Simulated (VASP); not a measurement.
**Ca2Mg4As4Pd (a cell with a defect): single point with PBE**

The system is Ca2Mg4As4Pd (a cell with a defect).

```xyz
11
Lattice="6.7672 3.9031 -0.0183 -2.2598 3.9101 -0.0097 -0.0071 -0.0225 7.4330" Properties=species:S:1:pos:R:3 pbc="T T T"
Ca    4.5261    7.6735    0.0227
Ca    2.4078    3.7387   -0.0289
Mg   -0.2809    2.9139    4.8458
Mg    4.5324    2.5513    4.8316
Mg    2.2537    1.6364    2.7814
Mg    4.4482    5.2801    2.9049
As   -0.1607    2.7699    1.9281
As    2.2578    6.4622    1.8943
As    2.3574    1.4342    5.6615
As    4.6880    5.1050    5.7012
Pd    0.0405    0.3317    3.4679
```

```yaml
Program: VASP 6.6.1
Task: single point
Functional: PBE
Potentials_or_basis: VASP PAW PBE potentials, release 64 (Ca_sv, Mg, As, Pd)
Cutoff: 520 eV
k_mesh: 2 × 3 × 2
Occupations: fermi-dirac, width 0.05 eV
Spin: no spin polarisation
Dipole_correction: no
Further_INCAR_settings: ALGO = Normal; EDIFF = 1e-07; NBANDS = 40
```

```json
{"Pressure": "-2.6 GPa", "Largest force": "0.996 eV/Å", "Band gap on the k mesh": "0.27 eV"}
```

Forces on the atoms (eV/Å):
```
Ca  -0.141  0.314  0.321
Ca  -0.214  0.583  0.289
Mg   0.716 -0.515 -0.462
Mg   0.580  0.065 -0.282
Mg  -0.208 -0.370  0.261
Mg  -0.119 -0.144 -0.325
As   0.163 -0.062  0.347
As   0.197  0.304  0.195
As  -0.480 -0.118  0.078
As  -0.473 -0.120 -0.085
Pd  -0.022  0.063 -0.336
```

Stress tensor (GPa, compression positive):
```
-2.58  0.48  0.35
 0.48 -2.09 -0.12
 0.35 -0.12 -3.15
```

Levels at points of the mesh, in eV from the valence-band top:
| k point | band 25 | band 26 | band 27 | band 28 | band 29 | band 30 | band 31 | band 32 | band 33 | band 34 |
| --- | --- | --- | --- | --- | --- | --- | --- | --- | --- | --- |
| (0.00, 0.00, 0.00) | -1.03 | -0.64 | -0.50 | -0.38 | -0.17 | 0.27 | 1.18 | 1.27 | 2.29 | 2.47 |
| (0.50, 0.00, 0.00) | -1.20 | -0.97 | -0.96 | -0.33 | -0.21 | 1.41 | 1.55 | 1.89 | 2.15 | 2.91 |
| (0.00, 0.00, 0.50) | -1.09 | -0.87 | -0.83 | -0.10 | 0.00 | 0.75 | 1.12 | 1.51 | 1.75 | 1.88 |
| (0.50, 0.00, 0.50) | -1.42 | -1.17 | -1.01 | -0.70 | -0.20 | 1.18 | 1.42 | 2.19 | 2.24 | 2.51 |

Wall time 120 s on 1 thread of Intel(R) Xeon(R) Platinum 8259CL CPU @ 2.50GHz (Skylake/Cascade Lake), on a shared host, peak memory 0.38 GiB.

Caveat: the k points lie up to 0.46 Å⁻¹ apart.
